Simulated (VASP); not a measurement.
A run of VASP 6.6.1 is set up as follows.

INCAR

```
ALGO     = Normal         # electronic algorithm
EDIFF    = 1E-6           # SCF threshold, eV
ENCUT    = 500            # plane-wave cutoff, eV
GGA      = PS             # functional
GGA_COMPAT= False        
ISIF     = 2              # what is computed and relaxed
ISMEAR   = 0              # smearing method
LASPH    = True           # aspherical terms in the spheres
LCHARG   = False          # write CHGCAR
LREAL    = False          # projectors in reciprocal space
LWAVE    = False          # write WAVECAR
NBANDS   = 11             # bands
NELM     = 120            # most SCF steps
PREC     = Accurate       # precision mode
SIGMA    = 0.05           # smearing width, eV
```

Contents of KPOINTS:

```
k-points
0
Gamma
  20 20 20
```

Contents of POSCAR:

```
Hf
1.0
   -1.5347612537      1.5347612537      1.5347612537
    1.5347612537     -1.5347612537      1.5347612537
    1.5347612537      1.5347612537     -1.5347612537
Hf
1
Direct
    0.0000000000      0.0000000000      0.0000000000
```

Potentials or basis: VASP PAW PBE potentials, release 64 (Hf_pv).

Launch:

```console
$ cat potpaw_PBE.64/Hf_pv/POTCAR > POTCAR
$ mpirun -np 1 vasp_std > vasp.out
```

Predict the pressure.

76.8 GPa.

Estimate the band gap on the k mesh.

zero (bands 5 and 6 overlap by 2.83 eV).

Caveat: the cell stands under pressure; the PAW data sets were made with another functional, which shifts forces and pressure a little; spin-orbit coupling is left out, which moves the levels of the heavy elements.

Time and hardware: the PBEsol single point behind this took 19 s (wall time) on one MPI rank of Intel Xeon 8481C. The host was shared with other jobs, which can slow a run.
